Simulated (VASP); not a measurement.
# ZnSe (I-4m2) in VASP: single point with HSE06

Aim: the single point of ZnSe with HSE06.

Program: VASP 6.6.1. These are calculated values, not measurements. Logs are shortened: lines on timing, memory, paths and dates and some standing lists are left out, and cuts for length are marked.

## (1) The cell of the first run

The structure is tetragonal, space group I-4m2 (No. 119). The conventional cell has a = 4.086 Å, b = 4.086 Å, c = 5.530 Å, α = 90.00°, β = 90.00°, γ = 90.00°. Zn (site symmetry -4m2) has 4 Se at 2.47 Å within 3.3 Å. Within 3.3 Å of Se (site symmetry -4m2) lie 4 Zn at 2.47 Å.

## (2) Single point, HSE06 (epitaxial xy strain +2.0%)

POSCAR reads:

```
ZnSe
1.0
    0.0000000000      2.8890690981      2.7651316568
    2.8890690981      0.0000000000      2.7651316568
    2.8890690981      2.8890690981      0.0000000000
Zn Se
1 1
Direct
    0.0000000000      0.0000000000      0.0000000000
    0.2500000000      0.2500000000      0.2500000000
```

INCAR.step1 reads:

```
SYSTEM = ZnSe
PREC = Accurate ; ENCUT = 520
EDIFF = 1E-5 ; ISMEAR = 0
SIGMA = 0.01 ; LREAL = .FALSE.
LASPH = .TRUE. ; NELM = 60
ALGO = Normal ; ISIF = 2
LWAVE = .TRUE. ; LCHARG = .FALSE.
NBANDS = 16 ; GGA = PE
KPAR = 4
```

INCAR.step2 reads:

```
SYSTEM = ZnSe
PREC = Accurate ; ENCUT = 520
EDIFF = 1E-7 ; ISMEAR = 0
SIGMA = 0.01 ; LREAL = .FALSE.
LASPH = .TRUE. ; NELM = 60
ALGO = Normal ; ISIF = 2
LWAVE = .FALSE. ; LCHARG = .FALSE.
GGA = PE ; LHFCALC = .TRUE.
HFSCREEN = 0.2079 ; PRECFOCK = Normal
NBANDS = 16 ; ISTART = 1
KPAR = 4
```

KPOINTS reads:

```
regular mesh
0
G
  6 6 6
  0 0 0
```

Potentials or basis: VASP PAW PBE potentials, release 64 (Zn, Se).

Started as:

```sh
> cat potpaw_PBE.64/Zn/POTCAR potpaw_PBE.64/Se/POTCAR > POTCAR
> cp INCAR.step1 INCAR
> mpirun -np 4 vasp_std > vasp.out
> cp INCAR.step2 INCAR
> mpirun -np 4 vasp_std > vasp.out
```

OUTCAR:

```text
SYSTEM = ZnSe
   PREC = Accurate
   ENCUT = 520
   EDIFF = 1E-7
   ISMEAR = 0
   LREAL = .FALSE.
   LASPH = .TRUE.
   NELM = 60
   ISIF = 2
   GGA = PE
   LHFCALC = .TRUE.
   HFSCREEN = 0.2079
   PRECFOCK = Normal
   ISTART = 1

 ion  position               nearest neighbor table
   1  0.000  0.000  0.000-   2 2.47   2 2.47   2 2.47   2 2.47
   2  0.250  0.250  0.250-   1 2.47   1 2.47   1 2.47   1 2.47

  LATTYP: Found a body centered tetragonal cell.
 ALAT       =     4.0857607012
 C/A-ratio  =     1.3535455740

  Lattice vectors:

 A1 = (   0.0000000000,  -2.8890690981,  -2.7651316568)
 A2 = (   0.0000000000,   2.8890690981,  -2.7651316568)
 A3 = (   2.8890690981,   0.0000000000,   2.7651316568)

Analysis of symmetry for initial positions (statically):
=====================================================================
 Subroutine PRICEL returns:
 Original cell was already a primitive cell.

 Routine SETGRP: Setting up the symmetry group for a
 body centered tetragonal supercell.

 Subroutine GETGRP returns: Found  8 space group operations
 (whereof  8 operations were pure point group operations)
 out of a pool of 16 trial point group operations.

The static configuration has the point symmetry D_2d.

Analysis of symmetry for dynamics (positions and initial velocities):
=====================================================================
 Subroutine PRICEL returns:
 Original cell was already a primitive cell.

 Routine SETGRP: Setting up the symmetry group for a
 body centered tetragonal supercell.

 Subroutine GETGRP returns: Found  8 space group operations
 (whereof  8 operations were pure point group operations)
 out of a pool of 16 trial point group operations.

The dynamic configuration has the point symmetry D_2d.

 Subroutine INISYM returns: Found  8 space group operations
 (whereof  8 operations are pure point group operations),
 and found     1 'primitive' translations

----------------------------------------------------------------------------------------

                                     Primitive cell

  volume of cell :      46.1596

  direct lattice vectors                    reciprocal lattice vectors
     0.000000000  2.889069098  2.765131657    -0.173066127  0.173066127  0.180823216
     2.889069098  0.000000000  2.765131657     0.173066127 -0.173066127  0.180823216
     2.889069098  2.889069098  0.000000000     0.173066127  0.173066127 -0.180823216

  length of vectors
     3.999084062  3.999084062  4.085760701     0.304303803  0.304303803  0.304303803

  position of ions in fractional coordinates (direct lattice)
     0.000000000  0.000000000  0.000000000
     0.250000000  0.250000000  0.250000000

  ion indices of the primitive-cell ions
   primitive index   ion index
                 1           1
                 2           2

----------------------------------------------------------------------------------------

 KPOINTS: regular mesh

Automatic generation of k-mesh.
 Grid dimensions read from file:
 generate k-points for:    6    6    6

 Generating k-lattice:

  Cartesian coordinates                     Fractional coordinates (reciprocal lattice)
    -0.028844355  0.028844355  0.030137203     0.166666667  0.000000000  0.000000000
     0.028844355 -0.028844355  0.030137203     0.000000000  0.166666667  0.000000000
     0.028844355  0.028844355 -0.030137203     0.000000000  0.000000000  0.166666667

  Length of vectors
     0.050717300  0.050717300  0.050717300

  Shift w.r.t. Gamma in fractional coordinates (k-lattice)
     0.000000000  0.000000000  0.000000000

 Subroutine IBZKPT returns following result:
 ===========================================

 Found     30 irreducible k-points:

 Following reciprocal coordinates:
            Coordinates               Weight
  0.000000  0.000000  0.000000      1.000000
  0.166667  0.000000  0.000000      8.000000
  0.333333  0.000000  0.000000      8.000000
  0.500000  0.000000  0.000000      4.000000
  0.166667  0.166667  0.000000      2.000000
  0.333333  0.166667  0.000000      8.000000
[... 16 lines left out ...]
  0.333333  0.000000  0.333333      4.000000
  0.500000  0.000000  0.333333     16.000000
 [... further k-points ...]
   k-points           NKPTS =     30   k-points in BZ     NKDIM =    216   number of bands    NBANDS=     16
   number of dos      NEDOS =    301   number of ions     NIONS =      2
   total plane-waves  NPLWV =  27000
   dimension x,y,z NGX =    30 NGY =   30 NGZ =   30
   dimension x,y,z NGXF=    60 NGYF=   60 NGZF=   60
   ions per type =               1   1
   NGX,Y,Z   is equivalent  to a cutoff of  12.47, 12.47, 12.21 a.u.
   NGXF,Y,Z  is equivalent  to a cutoff of  24.94, 24.94, 24.41 a.u.
 SYSTEM =  ZnSe
   PREC   = accura    normal or accurate (medium, high low for compatibility)
   ISTART =      1    job   : 0-new  1-cont  2-samecut
   ICHARG =      0    charge: 1-file 2-atom 10-const
   ISPIN  =      1    spin polarized calculation?
   LNONCOLLINEAR =      F non collinear calculations
   LSORBIT =      F    spin-orbit coupling
   LASPH  =      T    aspherical Exc in radial PAW
   ENCUT  =  520.0 eV  38.22 Ry    6.18 a.u.   7.44  7.44  7.60*2*pi/ulx,y,z
   NELM   =     60;   NELMIN=  2; NELMDL=  0     # of ELM steps
   EDIFF  = 0.1E-06   stopping-criterion for ELM
   LREAL  =      F    real-space projection
   EDIFFG = 0.1E-05   stopping-criterion for IOM
   NSW    =      0    number of steps for IOM
   IBRION =     -1    ionic relax: 0-MD 1-quasi-New 2-CG
   NFREE  =      0    steps in history (QN), initial steepest desc. (CG)
   ISIF   =      2    stress and relaxation
   ISYM   =      3    0-nonsym 1-usesym 2-fastsym
   POTIM  = 0.5000    time-step for ionic-motion
   TEBEG  =    0.0;   TEEND  =   0.0 temperature during run
   PSTRESS=    0.0 pullay stress
   NELECT =      18.0000    total number of electrons
   NUPDOWN=      -1.0000    fix difference up-down
   EMIN   =  10.00;   EMAX   =-10.00  energy-range for DOS
   EFERMI =   0.00;   METHOD = LEGACY
   ISMEAR =     0;   SIGMA  =   0.01  broadening in eV -4-tet -1-fermi 0-gaus
   EFERMI_NEDOS =   21; number of points for ismear=-14 and -15
   IALGO  =     38    algorithm
   IMIX   =      1    mixing-type and parameters
     AMIX     =   0.40;   BMIX     =  1.00
     AMIX_MAG =   1.60;   BMIX_MAG =  1.00
  volume/ion in A,a.u.               =      23.08       155.75
  Fermi-wavevector in a.u.,A,eV,Ry     =   1.196038  2.260185 19.463240  1.430508
  Thomas-Fermi vector in A             =   2.331989
   LORBIT       =      0    0 simple, 1 ext, 2 COOP (PROOUT), +10 PAW based schemes
   GGA     = PE    functional components
   LHFCALC =     T    Hartree Fock is set to
   PRECFOCK=normal    Normal, Fast or Accurate (Low or Medium for compatibility)
   ENCUT4O =  -1.0   cutoff for four orbital integrals eV
   NKREDX  =     1    reduce k-point grid by
   NKREDY  =     1    reduce k-point grid by
   NKREDZ  =     1    reduce k-point grid by
   AEXX    =    0.2500 exact exchange contribution
   HFSCREEN=    0.2079 screening length (either q_TF or 0.3 A-1)
   HFSCREENC=   0.2079 screening length for correlation (either q_TF or 0.3 A-1)
   ENCUTFOCK=  -1.0 apply spherical cutoff to Coloumb kernel
   IVDW    =     0    specifies the selected vdW correction
   LEPSILON=     F    determine dielectric tensor
   LRPA    =     F    only Hartree local field effects (RPA)
 non-spin polarized calculation
 Gauss-broadening in eV      SIGMA  =   0.01
  energy-cutoff  :      520.00
  volume of cell :       46.16
 maximum number of plane-waves:      1269
 NGX is ok and might be reduce to    30

 number of electron      18.0000005 magnetization

 Free energy of the ion-electron system (eV)
  ---------------------------------------------------
  ext. energy  EPLUGINS =         0.00000000
  ---------------------------------------------------
  free energy    TOTEN  =        -7.42211952 eV

  energy without entropy =       -7.42211952  energy(sigma->0) =       -7.42211952

 E-fermi :   0.9888     XC(G=0):  -7.6874

 val. band max:        0.9434144660   @ k =   0.0000   0.0000   0.0000
 cond. band min:       3.1760844118   @ k =   0.0000   0.0000   0.0000
 fundamental gap:      2.2326699458
 Fermi energy:         0.9887871005

 k-point     1 :       0.0000    0.0000    0.0000
  band No.  band energies     occupation
      1     -13.4340      2.00000
      2      -7.2943      2.00000
      3      -7.2943      2.00000
      4      -7.2794      2.00000
      5      -6.9753      2.00000
      6      -6.9721      2.00000
[... 8 lines left out ...]
     15      13.1039      0.00000
     16      13.8343      0.00000

 k-point     2 :       0.1667    0.0000    0.0000
  band No.  band energies     occupation
      1     -13.2476      2.00000
      2      -7.2717      2.00000
      3      -7.2640      2.00000
      4      -7.2461      2.00000
      5      -6.9752      2.00000
      6      -6.9749      2.00000
[... 8 lines left out ...]
     15      12.5431      0.00000
     16      13.2505      0.00000

 k-point     3 :       0.3333    0.0000    0.0000
  band No.  band energies     occupation
      1     -12.8326      2.00000
      2      -7.2346      2.00000
      3      -7.2195      2.00000
      4      -7.0561      2.00000
      5      -6.9715      2.00000
      6      -6.9649      2.00000
[... 8 lines left out ...]
     15      13.1475      0.00000
     16      13.1763      0.00000

 k-point     4 :       0.5000    0.0000    0.0000
  band No.  band energies     occupation
      1     -12.5987      2.00000
      2      -7.2214      2.00000
      3      -7.2032      2.00000
      4      -6.9681      2.00000
      5      -6.9532      2.00000
      6      -6.7955      2.00000
[... 8 lines left out ...]
     15      15.0542      0.00000
     16      15.5020      0.00000

 k-point     5 :       0.1667    0.1667    0.0000
  band No.  band energies     occupation
      1     -13.1732      2.00000
      2      -7.2600      2.00000
      3      -7.2488      2.00000
      4      -7.2488      2.00000
      5      -6.9845      2.00000
      6      -6.9633      2.00000
[... 8 lines left out ...]
     15      13.5482      0.00000
     16      14.4254      0.00000

 k-point     6 :       0.3333    0.1667    0.0000
  band No.  band energies     occupation
      1     -12.8246      2.00000
      2      -7.2231      2.00000
      3      -7.2041      2.00000
      4      -7.1400      2.00000
      5      -6.9665      2.00000
      6      -6.9520      2.00000
[... 8 lines left out ...]
     15      14.2391      0.00000
     16      14.6818      0.00000
[... 267 lines left out ...]
 k-point    21 :      -0.1667    0.3333    0.1667
  band No.  band energies     occupation
      1     -12.5565      2.00000
      2      -7.1833      2.00000
      3      -7.1636      2.00000
      4      -7.0447      2.00000
      5      -6.9606      2.00000
      6      -6.8751      2.00000
[... 8 lines left out ...]
     15      14.7290      0.00000
     16      16.2503      0.00000

 k-point    22 :      -0.3333    0.5000    0.1667
  band No.  band energies     occupation
      1     -12.2895      2.00000
      2      -7.1610      2.00000
      3      -7.1189      2.00000
      4      -7.0458      2.00000
      5      -6.9534      2.00000
      6      -6.6515      2.00000
[... 8 lines left out ...]
     15      16.0629      0.00000
     16      16.3373      0.00000

 k-point    23 :       0.3333    0.0000    0.3333
  band No.  band energies     occupation
      1     -12.6490      2.00000
      2      -7.1845      2.00000
      3      -7.1490      2.00000
      4      -7.1239      2.00000
      5      -6.9614      2.00000
      6      -6.9387      2.00000
[... 8 lines left out ...]
     15      15.0899      0.00000
     16      17.5317      0.00000

 k-point    24 :       0.5000    0.0000    0.3333
  band No.  band energies     occupation
      1     -12.4127      2.00000
      2      -7.1728      2.00000
      3      -7.1086      2.00000
      4      -7.0655      2.00000
      5      -6.9486      2.00000
      6      -6.7843      2.00000
[... 8 lines left out ...]
     15      15.5565      0.00000
     16      16.5845      0.00000

 [... further k-points ...]
[... 5 lines left out ...]
  --------------------------------------------------------------------------------------
  -------------------------------------------------------------------------------------
  Total       -0.0831979     -0.0831979      0.3452621      0.0000000      0.0000000      0.0000000
  in kB       -2.8877618     -2.8877618     11.9838902      0.0000000      0.0000000      0.0000000
  external PRESSURE =       2.0694555 kB  Pullay stress =       0.0000000 kB

 VOLUME and BASIS-vectors are now :
 -----------------------------------------------------------------------------
  energy-cutoff  :      520.00
  volume of cell :       46.16
      direct lattice vectors                 reciprocal lattice vectors
     0.000000000  2.889069098  2.765131657    -0.173066127  0.173066127  0.180823216
     2.889069098  0.000000000  2.765131657     0.173066127 -0.173066127  0.180823216
     2.889069098  2.889069098  0.000000000     0.173066127  0.173066127 -0.180823216

 POSITION                                       TOTAL-FORCE (eV/Angst)
 -----------------------------------------------------------------------------------
      0.00000      0.00000      0.00000        -0.000000     -0.000000      0.000000
      1.44453      1.44453      1.38257         0.000000      0.000000     -0.000000
 -----------------------------------------------------------------------------------
    total drift:                               -0.000001     -0.000001      0.000003

  FREE ENERGIE OF THE ION-ELECTRON SYSTEM (eV)
  ---------------------------------------------------
  free  energy   TOTEN  =        -7.4221195243 eV

  energy  without entropy=       -7.4221195243  energy(sigma->0) =       -7.42211952
```

Wall time 38 min (4 MPI ranks of Oxide Virtual Turin-like, shared host); peak memory 0.27 GiB.

Results:

* Free energy: -7.4221 eV
* Pressure: 0.2 GPa
* Band gap on the k mesh: 2.23 eV

Stress tensor (GPa, compression positive):
```
-0.29  0.00  0.00
 0.00 -0.29  0.00
 0.00  0.00  1.20
```

Levels at points of the mesh, in eV from the valence-band top:
| k point | band 7 | band 8 | band 9 | band 10 | band 11 | band 12 |
| --- | --- | --- | --- | --- | --- | --- |
| (0.00, 0.00, 0.00) | -0.15 | -0.15 | 0.00 | 2.23 | 6.85 | 6.86 |
| (0.50, 0.00, 0.00) | -5.53 | -1.12 | -0.86 | 3.49 | 7.21 | 7.62 |
| (0.50, 0.50, 0.00) | -4.97 | -2.52 | -2.52 | 3.66 | 4.11 | 12.22 |
| (0.50, 0.00, 0.50) | -5.25 | -2.31 | -2.22 | 3.85 | 4.54 | 11.78 |

Caveat: the cell differs from its parent crystal (epitaxial xy strain +2.0%); the PAW data sets were made with another functional, which shifts forces and pressure a little.
